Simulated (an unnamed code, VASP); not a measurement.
# WS2: VASP beside the unnamed code

```
W S
1.0
    -1.57860   -2.73421    0.00000
     1.57860   -2.73421    0.00000
     0.26310   -3.18992   18.11873
W S
3 6
Cartesian
  0.0000 -5.4684 15.1000
  0.0000 -1.8228 3.0209
  0.0000 -3.6456 9.0605
  0.0000 -5.4684 10.6326
  0.0000 -1.8228 16.6722
  0.0000 -3.6456 4.5931
  0.0000 -5.4684 7.4871
  0.0000 -1.8228 13.5267
  0.0000 -3.6456 1.4475
```

Alike in both runs: task single point; functional PBE; dispersion D3(BJ); k mesh 10 × 10 × 2; occupations gaussian, width 0.05 eV; no spin polarisation.

```csv
,VASP,unnamed code
version,VASP 6.6.1,unnamed code
potentials or method,"VASP PAW PBE potentials, release 64 (W_sv, S)","scalar-relativistic, plane waves, PAW"
plane-wave cutoff (eV),520,420
valence electrons in the cell,78,78
```

The unnamed code gave:

* gap on the k mesh at the Fermi level (eV): 0.84
* least direct gap on the mesh (eV): 2.00
* pressure (GPa): 0.7
* traceless stress, the component that is largest in VASP (GPa): 1.41
* rms of the force components (eV/Å): 0.153

Task: Which values does VASP return?

Result: gap on the k mesh at the Fermi level (eV): 0.85; least direct gap on the mesh (eV): 2.01; pressure (GPa): 0.7; traceless stress, the component that is largest in VASP (GPa): 1.41; rms of the force components (eV/Å): 0.153.

Atom by atom the forces differ by 0.001 eV/Å (rms over components).

Neither program's run includes spin-orbit coupling.

Time and hardware:

|  | VASP | unnamed code |
| --- | --- | --- |
| wall time | not given | 67 s |
| run on | 1 core | 2 threads |
| processor | virtual AMD Turin | Arm Neoverse N1 |
| launch command | `mpirun -np 1 vasp_std > vasp.out` | `dft run input.yaml --threads 2 --pin off --max-ram 4096MiB --backend cpu --events-out ev --progress --plain --runs-dir out` |

Each time is that of a single run on a host shared with other jobs, which can slow it. A run may also have computed things that aren't shown. The unnamed code was a development build. These times show the scale of the cost.
